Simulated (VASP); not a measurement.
Na4IN:

```
Na I N
1.0
     0.00000    3.96652    3.96652
     3.96652    0.00000    3.96652
     3.96652    3.96652    0.00000
Na I N
4 1 1
Direct
  0.37485 0.37485 0.87546
  0.37485 0.87546 0.37485
  0.37485 0.37485 0.37485
  0.87546 0.37485 0.37485
  0.75000 0.75000 0.75000
  0.00000 0.00000 0.00000
```

The cell was generated, and may not be a known phase.

| Property | Result |
| --- | --- |
| Program | VASP 6.6.1 |
| Task | relaxation of cell and atoms |
| Functional | PBE |
| Potentials or basis | VASP PAW PBE potentials, release 64 (Na_pv, I, N) |
| Cutoff | 600 eV |
| k mesh | 3 × 3 × 3 |
| Occupations | gaussian, width 0.15 eV |
| Spin | no spin polarisation |

At the start: pressure 3.7 GPa; volume 20.80 Å³/atom.

Task: How do energy, volume and symmetry change on relaxing?

Result: Over 3 steps the energy falls by 44.6 meV/atom and the volume is 24.57 Å³/atom (+18.1 %); space group F-43m (No. 216, to 0.1 Å) before and after.

The path:
| step | energy change (eV) | largest force (eV/Å) | pressure (GPa) | volume (Å³) |
| --- | --- | --- | --- | --- |
| 1 | 0.0000 | 0.2346 | 3.68 | 124.81 |
| 2 | -0.1637 | 0.1167 | 2.07 | 133.64 |
| 3 | -0.2678 | 0.0239 | 0.40 | 147.45 |

Final structure:
```yaml
crystal:
  lattice:
    - [0.00000, 4.19313, 4.19313]
    - [4.19313, 0.00000, 4.19313]
    - [4.19313, 4.19313, 0.00000]
  atoms:
    - { symbol: Na, position: [0.37283, 0.37283, 0.88151] }
    - { symbol: Na, position: [0.37283, 0.88151, 0.37283] }
    - { symbol: Na, position: [0.37283, 0.37283, 0.37283] }
    - { symbol: Na, position: [0.88151, 0.37283, 0.37283] }
    - { symbol: I, position: [0.75000, 0.75000, 0.75000] }
    - { symbol: N, position: [0.00000, 0.00000, 0.00000] }
```

Caveat: the k points lie up to 0.43 Å⁻¹ apart in the final cell; the volume moved by over 15 % at a fixed basis, so the end points are rough.

Time and hardware: the PBE cell relaxation behind this (6 atoms in its input) needed 2.1 min on one MPI rank of Intel Xeon 8481C. Launch command: `mpirun -np 1 vasp_std > vasp.out`. The host was shared, so the time is rough.
